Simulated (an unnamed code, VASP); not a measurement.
# BiTe in VASP and in the unnamed code

The input INCAR:

```
PREC     = Accurate       # precision mode
ENCUT    = 520            # plane-wave cutoff, eV
EDIFF    = 1E-8           # SCF threshold, eV
ISMEAR   = -1             # smearing method
SIGMA    = 0.03           # smearing width, eV
LREAL    = False          # projectors in reciprocal space
LASPH    = True           # aspherical terms in the spheres
NELM     = 60             # most SCF steps
ALGO     = Normal         # electronic algorithm
ISIF     = 2              # what is computed and relaxed
LWAVE    = False          # write WAVECAR
LCHARG   = False          # write CHGCAR
GGA      = PS             # functional
LEFG     = True         
NBANDS   = 18             # bands
```

File KPOINTS:

```
Automatic mesh
0
Gamma
  11 11 11
```

POSCAR

```
BiTe
1.0
    2.4545891627      1.4171577138      3.3609455389
   -2.4545891627      1.4171577138      3.3609455389
    0.0000000000     -2.8343154277      3.3609455389
Bi Te
1 1
Direct
    0.5000000000      0.5000000000      0.5000000000
    0.0000000000      0.0000000000      0.0000000000
```

Input for the unnamed code:

```yaml
crystal:
  lattice:
    - [2.4545891627, 1.4171577138, 3.3609455389]
    - [-2.4545891627, 1.4171577138, 3.3609455389]
    - [0.0, -2.8343154277, 3.3609455389]
  atoms:
    - { symbol: Bi, position: [0.5, 0.5, 0.5] }
    - { symbol: Te, position: [0.0, 0.0, 0.0] }
kpoints:
  mp_grid: { grid: [11, 11, 11] }
scf:
  occupations: { method: fermi_dirac, width: 0.03 }
hamiltonian:
  xc: pbesol
  pseudopotentials: { kind: paw }
output:
  forces: true
  stress: true
  eigenvalues: true
  efg: { contact_densities: true }
```

Alike in both runs: task electric field gradients; functional PBEsol; k mesh 11 × 11 × 11; occupations fermi-dirac, width 0.03 eV; no spin polarisation.

|  | VASP | unnamed code |
| --- | --- | --- |
| version | VASP 6.6.1 | unnamed code |
| potentials or method | VASP PAW PBE potentials, release 64 (Bi_d, Te) | PAW with the unnamed code's default frozen-core files, scalar-relativistic |
| plane-wave cutoff (eV) | 520 | 420 |
| valence electrons in the cell | 21 | 31 |

|  | VASP | unnamed code | unnamed code less VASP |
| --- | --- | --- | --- |
| gap on the k mesh at the Fermi level (eV) | none | none | - |
| pressure (GPa) | -4.1 | -4.0 | +0.02 |
| traceless stress, the component that is largest in VASP (GPa) | 0.51 | 0.52 | +0.002 |

VASP's potentials were made for PBE, not for PBEsol. A gap of «none» marks a metal or a gap that the smearing closes. VASP's potentials hold 21 valence electrons a cell and the unnamed code's 31, so a difference there can come from the potentials and not from the codes.

Neither program's run includes spin-orbit coupling.

Cost of the runs:

|  | VASP | unnamed code |
| --- | --- | --- |
| wall time | not given | 7.6 s |
| run on | 1 core | 1 thread |
| processor | Intel Xeon 6975P-C (Granite Rapids) | Intel Xeon 6975P-C (Granite Rapids) |
| launch command | `mpirun -np 1 vasp_std > vasp.out` | `dft run input.yaml --threads 1 --pin off --max-ram 2048MiB --backend cpu --events-out ev --progress --plain --runs-dir out` |

Each run was timed once on a shared host, so it is rough. A time includes anything else that the run computed. The unnamed code was a development build.
